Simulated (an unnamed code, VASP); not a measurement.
Nb in VASP and in the unnamed code

The input INCAR:

```
SYSTEM = Nb
  PREC = Accurate
  ENCUT = 520
  EDIFF = 1E-6
  ISMEAR = 0
  SIGMA = 0.15
  LREAL = .FALSE.
  LASPH = .TRUE.
  NELM = 80
  ALGO = Fast
  ISIF = 2
  LWAVE = .FALSE.
  LCHARG = .TRUE.
  GGA = PS
  LELF = .TRUE.
  LVHAR = .TRUE.
  NBANDS = 12
```

KPOINTS

```
regular mesh
0
G
  22 22 22
  0 0 0
```

POSCAR

```
Nb
1.0
    0.0000000000      2.2976233569      1.7921462184
    2.2976233569      0.0000000000      1.7921462184
    2.2976233569      2.2976233569      0.0000000000
Nb
1
Direct
    0.0000000000      0.0000000000      0.0000000000
```

Input for the unnamed code:

```yaml
crystal:
  lattice:
    - [0.0, 2.2976233569, 1.7921462184]
    - [2.2976233569, 0.0, 1.7921462184]
    - [2.2976233569, 2.2976233569, 0.0]
  atoms:
    - { symbol: Nb, position: [0.0, 0.0, 0.0] }
basis:
  ecutwfc: 420
kpoints:
  mp_grid: { grid: [22, 22, 22] }
hamiltonian:
  xc: pbesol
scf:
  occupations: { method: gaussian, width: 0.15 }
output:
  forces: true
  stress: true
  eigenvalues: true
```

Alike in both runs: task single point; functional PBEsol; k mesh 22 × 22 × 22; occupations gaussian, width 0.15 eV; no spin polarisation.

|  | VASP | unnamed code |
| --- | --- | --- |
| version | VASP 6.6.1 | unnamed code |
| potentials or method | VASP PAW PBE potentials, release 64 (Nb_sv) | scalar-relativistic, plane waves, PAW |
| plane-wave cutoff (eV) | 520 | 420 |
| valence electrons in the cell | 13 | 13 |

VASP gave:

- gap on the k mesh at the Fermi level (eV): none
- pressure (GPa): -11.8
- traceless stress, the component that is largest in VASP (GPa): -6.86

Task: What did the unnamed code give for the same quantities?

Result: gap on the k mesh at the Fermi level (eV): none; pressure (GPa): -11.6; traceless stress, the component that is largest in VASP (GPa): -6.89.

VASP's potentials were made for PBE, not for PBEsol. A gap of «none» marks a metal or a gap that the smearing closes.

Cost of the runs:

|  | VASP | unnamed code |
| --- | --- | --- |
| wall time | not given | 10 s |
| run on | 1 core | 1 thread |
| processor | Intel Xeon Platinum 8488C (Sapphire Rapids) | Arm Neoverse V1 |
| launch command | `mpirun -np 1 vasp_std > vasp.out` | `dft run input.yaml --threads 1 --pin off --max-ram 2560MiB --backend cpu --events-out ev --progress --plain --runs-dir out` |

Each time is that of a single run on a host shared with other jobs, which can slow it. A run may also have computed things that aren't shown. The unnamed code was a development build.
